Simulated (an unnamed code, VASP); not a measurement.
**One calculation of WS2, two programs**

INCAR

```
ALGO = Normal
DIPOL = 0.5 0.5 0.500
EDIFF = 1E-6
EDIFFG = -0.04
ENCUT = 520
GGA = PE
IBRION = 2
IDIPOL = 3
ISIF = 2
ISMEAR = 0
IVDW = 12
LASPH = T
LCHARG = F
LDIPOL = T
LREAL = F
LWAVE = F
NELM = 80
NSW = 60
PREC = Accurate
SIGMA = 0.05
```

KPOINTS

```
k-points
0
Gamma
  9 9 1
```

Contents of POSCAR:

```
WS2
1.0
    3.1605198622      0.0000000000      0.0000000000
   -1.5802599311      2.7370904898      0.0000000000
    0.0000000000      0.0000000000     21.1515789714
S W
2 1
Direct
    0.3333333333      0.6666666667      0.4255001488
    0.3333333333      0.6666666667      0.5744998512
    0.6666666667      0.3333333333      0.4999996280
```

Input for the unnamed code:

```yaml
crystal:
  lattice:
    - [3.1605198622, 0.0, 0.0]
    - [-1.5802599311, 2.7370904898, 0.0]
    - [0.0, 0.0, 21.1515789714]
  atoms:
    - { symbol: S, position: [0.3333333333, 0.6666666667, 0.4255001488] }
    - { symbol: W, position: [0.6666666667, 0.3333333333, 0.499999628] }
    - { symbol: S, position: [0.3333333333, 0.6666666667, 0.5744998512] }
basis:
  ecutwfc: 420.0
  fft_grid_basis: typed
kpoints:
  mp_grid: { grid: [9, 9, 1] }
hamiltonian:
  xc: pbe
  dispersion: d3bj
scf:
  occupations: { method: gaussian, width: 0.05 }
output:
  forces: true
  eigenvalues: true
efield:
  axis: 3
  dipole_correction: true
  ramp_width: 0.04
relax:
  adjacent_minimum: "off"
  f_tol: 0.04
  max_steps: 40
```

Alike in both runs: task relaxation of the atoms; functional PBE; dispersion D3(BJ); k mesh 9 × 9 × 1; occupations gaussian, width 0.05 eV; no spin polarisation.

|  | VASP | unnamed code |
| --- | --- | --- |
| version | VASP 6.6.1 | unnamed code |
| potentials or method | VASP PAW PBE potentials, release 64 (S, W_sv), cutoff 520 eV | scalar-relativistic, plane waves, PAW |
| valence electrons in the cell | 26 | 26 |

```tsv
	VASP	unnamed code	unnamed code less VASP
gap on the k mesh at the Fermi level, each at its own relaxed structure (eV)	1.92	1.92	-0.003
```

Neither program's run includes spin-orbit coupling. Noted on VASP's run: the relaxation stopped at its first step, so nothing moved.

Run times:

- unnamed code: 3.1 s of wall time on 1 thread of an AMD EPYC 9R45 (Zen 5), started by `dft run input.yaml --threads 1 --pin off --max-ram 2211MiB --backend cpu --events-out ev --progress --plain --runs-dir out`.

Each time is that of a single run on a shared host, so it is rough. The unnamed code's time covers its whole relaxation, of 2 steps. The unnamed code was a development build. These times show the scale of the cost.
